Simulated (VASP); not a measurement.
A run of VASP 6.6.1:

The input INCAR:

```
SYSTEM = HfO2
PREC = Accurate
ENCUT = 600
EDIFF = 1E-6
ISMEAR = 0
SIGMA = 0.02
LREAL = .False.
LASPH = .True.
NELM = 120
ALGO = Normal
ISIF = 2
LWAVE = .False.
LCHARG = .True.
LELF = .True.
LVHAR = .True.
NBANDS = 31
GGA_COMPAT = .False.
```

The input KPOINTS:

```
Automatic mesh
0
Gamma
  6 6 6
  0 0 0
```

Contents of POSCAR:

```
HfO2
1.0
    3.5374581023      0.0000000000      0.0000000000
    0.0000000000      3.5374581023      0.0000000000
    0.0000000000      0.0000000000      5.1034129402
Hf O
2 4
Direct
    0.5000000000      0.5000000000      0.5000000000
    0.0000000000      0.0000000000      0.0000000000
    0.0000000000      0.5000000000      0.7035973551
    0.5000000000      0.0000000000      0.7964026449
    0.5000000000      0.0000000000      0.2964026449
    0.0000000000      0.5000000000      0.2035973551
```

Potentials or basis: VASP PAW LDA potentials, release 64 (Hf_pv, O).

The run is started by

```console
$ cat potpaw_LDA.64/Hf_pv/POTCAR potpaw_LDA.64/O/POTCAR > POTCAR
$ mpirun -np 1 vasp_std > vasp.out
```

Hardware: 1 thread of Intel Xeon 8259CL, on a shared host.

Estimate the wall time of this run.

Run time: 55 s on 1 thread of Intel Xeon 8259CL (shared host), peak memory 0.21 GiB. Counts: scf iterations 13, k points 40.
